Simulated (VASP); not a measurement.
# AlFe3H (Pm-3m) in VASP: further runs

Runs on AlFe3H. Level: r2SCAN. Tasks: single point.

Program: VASP 6.6.1. These are calculated values, not measurements. Logs are shortened: lines on timing, memory, paths and dates and some standing lists are left out, and cuts for length are marked.

**1. The cell of the first run**

The structure is cubic, space group Pm-3m (No. 221). The conventional cell has a = 3.700 Å, b = 3.700 Å, c = 3.700 Å, α = 90.00°, β = 90.00°, γ = 90.00°. Within 3.5 Å of Al (site symmetry m-3m) lie 12 Fe at 2.62 Å and 8 H at 3.20 Å. Within 2.5 Å of Fe (site symmetry 4/mmm) lie 2 H at 1.85 Å. Within 2.5 Å of H (site symmetry m-3m) lie 6 Fe at 1.85 Å.

**2. Single point, r2SCAN**

The input, POSCAR:

```
AlFe3H
1.0
    3.6995535300      0.0000000000      0.0000000000
    0.0000000000      3.6995535300      0.0000000000
    0.0000000000      0.0000000000      3.6995535300
Al Fe H
1 3 1
Direct
    0.5000000000      0.5000000000      0.5000000000
    0.5000000000      0.0000000000      0.0000000000
    0.0000000000      0.5000000000      0.0000000000
    0.0000000000      0.0000000000      0.5000000000
    0.0000000000      0.0000000000      0.0000000000
```

The input, INCAR.step1:

```
SYSTEM = AlFe3H
  PREC = Accurate
  ENCUT = 520
  ISMEAR = 0
  SIGMA = 0.1
  LREAL = .False.
  LASPH = .True.
  NELM = 80
  NBANDS = 22
  GGA = PE
  ALGO = Normal
  EDIFF = 1E-4
  LWAVE = .True.
  LCHARG = .False.
```

The input, INCAR.step2:

```
SYSTEM = AlFe3H
  PREC = Accurate
  ENCUT = 520
  EDIFF = 1E-6
  ISMEAR = 0
  SIGMA = 0.1
  LREAL = .False.
  LASPH = .True.
  NELM = 80
  ALGO = Normal
  ISIF = 2
  LWAVE = .False.
  LCHARG = .False.
  METAGGA = R2SCAN
  LMIXTAU = .True.
  NBANDS = 22
  ISTART = 1
```

The input, KPOINTS:

```
regular mesh
0
Gamma
  10 10 10
  0 0 0
```

Potentials or basis: VASP PAW PBE potentials, release 64 (Al, Fe, H).

Run with:

```console
$ cat potpaw_PBE.64/Al/POTCAR potpaw_PBE.64/Fe/POTCAR potpaw_PBE.64/H/POTCAR > POTCAR
$ cp INCAR.step1 INCAR
$ mpirun -np 1 vasp_std > vasp.out
$ cp INCAR.step2 INCAR
$ mpirun -np 1 vasp_std > vasp.out
```

OUTCAR:

```text
SYSTEM = AlFe3H
   PREC = Accurate
   ENCUT = 520
   EDIFF = 1E-6
   ISMEAR = 0
   LREAL = .False.
   LASPH = .True.
   NELM = 80
   ISIF = 2
   METAGGA = R2SCAN
   ISTART = 1

 ion  position               nearest neighbor table
   1  0.500  0.500  0.500-   2 2.62   3 2.62   4 2.62   2 2.62   3 2.62   2 2.62   4 2.62   2 2.62
                             3 2.62   4 2.62   3 2.62   4 2.62
   2  0.500  0.000  0.000-   5 1.85   5 1.85   4 2.62   1 2.62   1 2.62   4 2.62   1 2.62   3 2.62
                             1 2.62   3 2.62   4 2.62   3 2.62   4 2.62   3 2.62
   3  0.000  0.500  0.000-   5 1.85   5 1.85   4 2.62   1 2.62   1 2.62   4 2.62   2 2.62   4 2.62
                             2 2.62   4 2.62   1 2.62   2 2.62   1 2.62   2 2.62
   4  0.000  0.000  0.500-   5 1.85   5 1.85   3 2.62   1 2.62   2 2.62   3 2.62   2 2.62   1 2.62
                             3 2.62   3 2.62   1 2.62   2 2.62   2 2.62   1 2.62
   5  0.000  0.000  0.000-   2 1.85   3 1.85   4 1.85   4 1.85   3 1.85   2 1.85

  LATTYP: Found a simple cubic cell.
 ALAT       =     3.6995535300

  Lattice vectors:

 A1 = (   3.6995535300,   0.0000000000,   0.0000000000)
 A2 = (   0.0000000000,   3.6995535300,   0.0000000000)
 A3 = (   0.0000000000,   0.0000000000,   3.6995535300)

Analysis of symmetry for initial positions (statically):
=====================================================================
 Subroutine PRICEL returns:
 Original cell was already a primitive cell.

 Routine SETGRP: Setting up the symmetry group for a
 simple cubic supercell.

 Subroutine GETGRP returns: Found 48 space group operations
 (whereof 48 operations were pure point group operations)
 out of a pool of 48 trial point group operations.

The static configuration has the point symmetry O_h .

Analysis of symmetry for dynamics (positions and initial velocities):
=====================================================================
 Subroutine PRICEL returns:
 Original cell was already a primitive cell.

 Routine SETGRP: Setting up the symmetry group for a
 simple cubic supercell.

 Subroutine GETGRP returns: Found 48 space group operations
 (whereof 48 operations were pure point group operations)
 out of a pool of 48 trial point group operations.

The dynamic configuration has the point symmetry O_h .

 Subroutine INISYM returns: Found 48 space group operations
 (whereof 48 operations are pure point group operations),
 and found     1 'primitive' translations

----------------------------------------------------------------------------------------

                                     Primitive cell

  volume of cell :      50.6347

  direct lattice vectors                    reciprocal lattice vectors
     3.699553530  0.000000000  0.000000000     0.270302887  0.000000000  0.000000000
     0.000000000  3.699553530  0.000000000     0.000000000  0.270302887  0.000000000
     0.000000000  0.000000000  3.699553530     0.000000000  0.000000000  0.270302887

  length of vectors
     3.699553530  3.699553530  3.699553530     0.270302887  0.270302887  0.270302887

  position of ions in fractional coordinates (direct lattice)
     0.500000000  0.500000000  0.500000000
     0.500000000  0.000000000  0.000000000
     0.000000000  0.500000000  0.000000000
     0.000000000  0.000000000  0.500000000
     0.000000000  0.000000000  0.000000000

  ion indices of the primitive-cell ions
   primitive index   ion index
                 1           1
                 2           2
                 3           3
                 4           4
                 5           5

----------------------------------------------------------------------------------------

 KPOINTS: regular mesh

Automatic generation of k-mesh.
 Grid dimensions read from file:
 generate k-points for:   10   10   10

 Generating k-lattice:

  Cartesian coordinates                     Fractional coordinates (reciprocal lattice)
     0.027030289  0.000000000  0.000000000     0.100000000  0.000000000  0.000000000
     0.000000000  0.027030289  0.000000000     0.000000000  0.100000000  0.000000000
     0.000000000  0.000000000  0.027030289     0.000000000  0.000000000  0.100000000

  Length of vectors
     0.027030289  0.027030289  0.027030289

  Shift w.r.t. Gamma in fractional coordinates (k-lattice)
     0.000000000  0.000000000  0.000000000

 Subroutine IBZKPT returns following result:
 ===========================================

 Found     56 irreducible k-points:

 Following reciprocal coordinates:
            Coordinates               Weight
  0.000000  0.000000  0.000000      1.000000
  0.100000  0.000000  0.000000      6.000000
  0.200000  0.000000  0.000000      6.000000
  0.300000  0.000000  0.000000      6.000000
  0.400000  0.000000  0.000000      6.000000
  0.500000  0.000000  0.000000      3.000000
[... 16 lines left out ...]
  0.200000  0.100000  0.100000     24.000000
  0.300000  0.100000  0.100000     24.000000
 [... further k-points ...]
   k-points           NKPTS =     56   k-points in BZ     NKDIM =     56   number of bands    NBANDS=     22
   number of dos      NEDOS =    301   number of ions     NIONS =      5
   total plane-waves  NPLWV =  21952
   dimension x,y,z NGX =    28 NGY =   28 NGZ =   28
   dimension x,y,z NGXF=    56 NGYF=   56 NGZF=   56
   ions per type =               1   3   1
   NGX,Y,Z   is equivalent  to a cutoff of  12.58, 12.58, 12.58 a.u.
   NGXF,Y,Z  is equivalent  to a cutoff of  25.16, 25.16, 25.16 a.u.
 SYSTEM =  AlFe3H
   PREC   = accura    normal or accurate (medium, high low for compatibility)
   ISTART =      1    job   : 0-new  1-cont  2-samecut
   ICHARG =      0    charge: 1-file 2-atom 10-const
   ISPIN  =      1    spin polarized calculation?
   LNONCOLLINEAR =      F non collinear calculations
   LSORBIT =      F    spin-orbit coupling
   LASPH  =      T    aspherical Exc in radial PAW
   ENCUT  =  520.0 eV  38.22 Ry    6.18 a.u.   6.88  6.88  6.88*2*pi/ulx,y,z
   NELM   =     80;   NELMIN=  2; NELMDL=  0     # of ELM steps
   EDIFF  = 0.1E-05   stopping-criterion for ELM
   LREAL  =      F    real-space projection
   EDIFFG = 0.1E-04   stopping-criterion for IOM
   NSW    =      0    number of steps for IOM
   IBRION =     -1    ionic relax: 0-MD 1-quasi-New 2-CG
   NFREE  =      0    steps in history (QN), initial steepest desc. (CG)
   ISIF   =      2    stress and relaxation
   ISYM   =      2    0-nonsym 1-usesym 2-fastsym
   POTIM  = 0.5000    time-step for ionic-motion
   TEBEG  =    0.0;   TEEND  =   0.0 temperature during run
   PSTRESS=    0.0 pullay stress
   NELECT =      28.0000    total number of electrons
   NUPDOWN=      -1.0000    fix difference up-down
   EMIN   =  10.00;   EMAX   =-10.00  energy-range for DOS
   EFERMI =   0.00;   METHOD = LEGACY
   ISMEAR =     0;   SIGMA  =   0.10  broadening in eV -4-tet -1-fermi 0-gaus
   EFERMI_NEDOS =   21; number of points for ismear=-14 and -15
   IALGO  =     38    algorithm
   IMIX   =      4    mixing-type and parameters
     AMIX     =   0.40;   BMIX     =  1.00
     AMIX_MAG =   1.60;   BMIX_MAG =  1.00
  volume/ion in A,a.u.               =      10.13        68.34
  Fermi-wavevector in a.u.,A,eV,Ry     =   1.343728  2.539279 24.566765  1.805606
  Thomas-Fermi vector in A             =   2.471779
   LORBIT       =      0    0 simple, 1 ext, 2 COOP (PROOUT), +10 PAW based schemes
   METAGGA = R2SCAN    functional components
   LHFCALC =     F    Hartree Fock is set to
   AEXX    =    0.0000 exact exchange contribution
   IVDW    =     0    specifies the selected vdW correction
   LEPSILON=     F    determine dielectric tensor
   LRPA    =     F    only Hartree local field effects (RPA)
 non-spin polarized calculation
 Gauss-broadening in eV      SIGMA  =   0.10
  energy-cutoff  :      520.00
  volume of cell :       50.63
 maximum number of plane-waves:      1406
 NGX is ok and might be reduce to    28
   NGX = 13   NGY = 13   NGZ = 13

 number of electron      28.0000030 magnetization

 Free energy of the ion-electron system (eV)
  ---------------------------------------------------
  ext. energy  EPLUGINS =         0.00000000
  ---------------------------------------------------
  free energy    TOTEN  =       -51.11209224 eV

  energy without entropy =      -51.04918957  energy(sigma->0) =      -51.08064090

 E-fermi :   6.3355     XC(G=0): -13.4155

 val. band max:        6.3309355921   @ k =   0.5000   0.3000   0.3000
 cond. band min:       6.3421414089   @ k =   0.5000   0.4000   0.1000
 fundamental gap:      0.0112058168
 Fermi energy:         6.3355442053

 k-point     1 :       0.0000    0.0000    0.0000
  band No.  band energies     occupation
      1      -4.5750      2.00000
      2      -0.7085      2.00000
      3       3.2777      2.00000
      4       3.2777      2.00000
      5       3.5926      2.00000
      6       3.5926      2.00000
[... 14 lines left out ...]
     21      13.6838      0.00000
     22      13.6838      0.00000

 k-point     2 :       0.1000    0.0000    0.0000
  band No.  band energies     occupation
      1      -4.4637      2.00000
      2      -0.6662      2.00000
      3       3.1672      2.00000
      4       3.3627      2.00000
      5       3.6100      2.00000
      6       3.6100      2.00000
[... 14 lines left out ...]
     21      13.6580      0.00000
     22      14.1039      0.00000

 k-point     3 :       0.2000    0.0000    0.0000
  band No.  band energies     occupation
      1      -4.1398      2.00000
      2      -0.5741      2.00000
      3       2.8056      2.00000
      4       3.6044      2.00000
      5       3.6581      2.00000
      6       3.6581      2.00000
[... 14 lines left out ...]
     21      13.5837      0.00000
     22      14.7943      0.00000
[... 476 lines left out ...]
 k-point    23 :       0.2000    0.1000    0.1000
  band No.  band energies     occupation
      1      -3.9219      2.00000
      2      -0.4691      2.00000
      3       2.8924      2.00000
      4       3.4633      2.00000
      5       3.5108      2.00000
      6       3.7705      2.00000
[... 14 lines left out ...]
     21      14.1764      0.00000
     22      14.6902      0.00000

 k-point    24 :       0.3000    0.1000    0.1000
  band No.  band energies     occupation
      1      -3.4289      2.00000
      2      -0.4167      2.00000
      3       2.3521      2.00000
      4       3.5114      2.00000
      5       3.6940      2.00000
      6       3.9466      2.00000
[... 14 lines left out ...]
     21      13.5350      0.00000
     22      13.9947      0.00000

 [... further k-points ...]

------------------------ aborting loop because EDIFF is reached ----------------------------------------

  FORCE on cell =-STRESS in cart. coord.  units (eV):
  Direction    XX          YY          ZZ          XY          YZ          ZX
  --------------------------------------------------------------------------------------
  -------------------------------------------------------------------------------------
  Total       -6.3971062     -6.3971062     -6.3971062      0.0000000      0.0000000     -0.0000000
  in kB     -202.4166321   -202.4166321   -202.4166321      0.0000000      0.0000000     -0.0000000
  external PRESSURE =    -202.4166321 kB  Pullay stress =       0.0000000 kB

 VOLUME and BASIS-vectors are now :
 -----------------------------------------------------------------------------
  energy-cutoff  :      520.00
  volume of cell :       50.63
      direct lattice vectors                 reciprocal lattice vectors
     3.699553530  0.000000000  0.000000000     0.270302887  0.000000000  0.000000000
     0.000000000  3.699553530  0.000000000     0.000000000  0.270302887  0.000000000
     0.000000000  0.000000000  3.699553530     0.000000000  0.000000000  0.270302887

 POSITION                                       TOTAL-FORCE (eV/Angst)
 -----------------------------------------------------------------------------------
      1.84978      1.84978      1.84978         0.000000      0.000000      0.000000
      1.84978      0.00000      0.00000         0.000000      0.000000      0.000000
      0.00000      1.84978      0.00000         0.000000      0.000000      0.000000
      0.00000      0.00000      1.84978         0.000000      0.000000      0.000000
      0.00000      0.00000      0.00000         0.000000      0.000000      0.000000
 -----------------------------------------------------------------------------------
    total drift:                               -0.000000      0.000000     -0.000000

  FREE ENERGIE OF THE ION-ELECTRON SYSTEM (eV)
  ---------------------------------------------------
  free  energy   TOTEN  =       -51.1120922387 eV

  energy  without entropy=      -51.0491895653  energy(sigma->0) =      -51.08064090
```

Wall time 5.7 min (1 thread of Intel Xeon 8259CL, shared host); peak memory 0.21 GiB.

What came out:

- Free energy: -51.1121 eV
- Pressure: -20.2 GPa
- Band gap on the k mesh: zero (bands 14 and 15 overlap by 0.81 eV)

Caveat: the cell stands under tension; the PAW data sets were made with another functional, which shifts forces and pressure a little; the run has no spin polarisation. Spin polarisation is off, so any magnetic state and its effect on volume and gap are missing.

**3. Single point, r2SCAN, collinear spin, ferromagnetic start**

POSCAR is that of step 2.

The input, INCAR.step1:

```
PREC     = Accurate       # precision mode
ENCUT    = 520            # plane-wave cutoff, eV
ISMEAR   = 0              # smearing method
SIGMA    = 0.1            # smearing width, eV
LREAL    = F              # projectors in reciprocal space
LASPH    = T              # aspherical terms in the spheres
NELM     = 150            # most SCF steps
ISPIN    = 2              # spin polarisation
MAGMOM   = 0 4 4 4 0      # initial moments
LMAXMIX  = 4              # l up to which the mixer works
NBANDS   = 26             # bands
GGA      = PE             # functional
ALGO     = Normal         # electronic algorithm
EDIFF    = 1E-4           # SCF threshold, eV
LWAVE    = T              # write WAVECAR
LCHARG   = F              # write CHGCAR
```

The input, INCAR.step2:

```
PREC     = Accurate       # precision mode
ENCUT    = 520            # plane-wave cutoff, eV
EDIFF    = 1E-6           # SCF threshold, eV
ISMEAR   = 0              # smearing method
SIGMA    = 0.1            # smearing width, eV
LREAL    = F              # projectors in reciprocal space
LASPH    = T              # aspherical terms in the spheres
NELM     = 150            # most SCF steps
ALGO     = Normal         # electronic algorithm
ISIF     = 2              # what is computed and relaxed
LWAVE    = F              # write WAVECAR
LCHARG   = F              # write CHGCAR
ISPIN    = 2              # spin polarisation
MAGMOM   = 0 4 4 4 0      # initial moments
LORBIT   = 11             # projections on sites
LMAXMIX  = 4              # l up to which the mixer works
METAGGA  = R2SCAN         # meta-GGA
LMIXTAU  = T            
NBANDS   = 26             # bands
ISTART   = 1
```

The input, KPOINTS:

```
regular mesh
0
Gamma
  10 10 10
```

Potentials or basis: VASP PAW PBE potentials, release 64 (Al, Fe, H).

Run with:

```console
$ cat potpaw_PBE.64/Al/POTCAR potpaw_PBE.64/Fe/POTCAR potpaw_PBE.64/H/POTCAR > POTCAR
$ cp INCAR.step1 INCAR
$ mpirun -np 1 vasp_std > vasp.out
$ cp INCAR.step2 INCAR
$ mpirun -np 1 vasp_std > vasp.out
```

Wall time 11 min (1 thread of Intel Xeon 8259CL, shared host); peak memory 0.26 GiB.

Results (log left out):

```yaml
Free_energy: -53.9271 eV
Pressure: 0.7 GPa
Net_moment: 7.37 μB per cell
Site_moments: Al -0.10; Fe +2.58; H -0.03 μB
Valence_electrons_inside_the_program's_atomic_spheres: Al 0.85; Fe 7.25; H 0.57
```

Levels at points of the mesh, in eV from the Fermi level:
Spin up:
```
           k point  band 14  band 15  band 16  band 17  band 18  band 19  band 20  band 21  band 22  band 23
(0.00, 0.00, 0.00)    -1.37    -1.37    -1.37    -0.09    -0.09    -0.09     3.14     5.66     5.66     9.99
(0.50, 0.00, 0.00)    -2.76    -2.76    -2.40    -1.37     3.66     4.41     4.41     4.54     4.54     5.60
(0.50, 0.50, 0.00)    -2.90    -2.72    -2.36    -2.00    -0.45    -0.45     5.58     7.06     7.31     7.31
(0.50, 0.50, 0.50)    -2.65    -2.65    -2.65    -1.65    -1.65    -1.65     2.14     3.04     3.04     3.04
```
Spin down:
```tsv
k point	band 7	band 8	band 9	band 10	band 11	band 12	band 13	band 14
(0.00, 0.00, 0.00)	-2.67	-0.35	-0.35	-0.35	0.59	0.59	0.59	1.70
(0.50, 0.00, 0.00)	-1.71	-1.54	-1.54	-0.19	0.05	0.46	0.47	0.47
(0.50, 0.50, 0.00)	-1.52	-1.52	-1.17	-1.17	0.34	0.44	0.50	0.60
(0.50, 0.50, 0.50)	-3.00	-3.00	-0.71	-0.71	-0.71	0.79	0.79	0.79
```

Caveat: the PAW data sets were made with another functional, which shifts forces and pressure a little.
